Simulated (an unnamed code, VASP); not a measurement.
InP: VASP beside the unnamed code

```xyz
2
Lattice="0.0000 2.9538 3.0129 2.9538 0.0000 3.0129 2.9538 2.9538 0.0000" Properties=species:S:1:pos:R:3 pbc="T T T"
In    0.0000    0.0000    0.0000
P     1.4769    1.4769    1.5064
```

Change from the starting cell: uniaxial_z strain +2.0%.

Alike in both runs: task single point; functional r2SCAN; k mesh 8 × 8 × 8; occupations fermi-dirac, width 0.02 eV; non-collinear spin, spin-orbit coupling.

|  | VASP | unnamed code |
| --- | --- | --- |
| version | VASP 6.6.1 | unnamed code |
| potentials or method | VASP PAW PBE potentials, release 64 (In_d, P) | plane waves, PAW |
| plane-wave cutoff (eV) | 520 | 500 |
| valence electrons in the cell | 18 | 18 |

|  | VASP | unnamed code | unnamed code less VASP |
| --- | --- | --- | --- |
| pressure (GPa) | -1.5 | -1.4 | +0.08 |
| traceless stress, the component that is largest in VASP (GPa) | -0.62 | -0.62 | +0.004 |

VASP's potentials were made for PBE, not for r2SCAN.

Cost of the runs:

|  | VASP | unnamed code |
| --- | --- | --- |
| wall time | not given | 4.4 s |
| run on | 1 core | 2 threads |
| processor | virtual AMD Turin | AMD EPYC 7R13 (Zen 3) |
| GPUs | none | 1 NVIDIA H100 GPU |
| launch command | `mpirun -np 1 vasp_ncl > vasp.out` | not recorded |

Each run was timed once on a host shared with other jobs, which can slow it. A run may also have computed things that aren't shown. The unnamed code was a development build. These times show the scale of the cost.
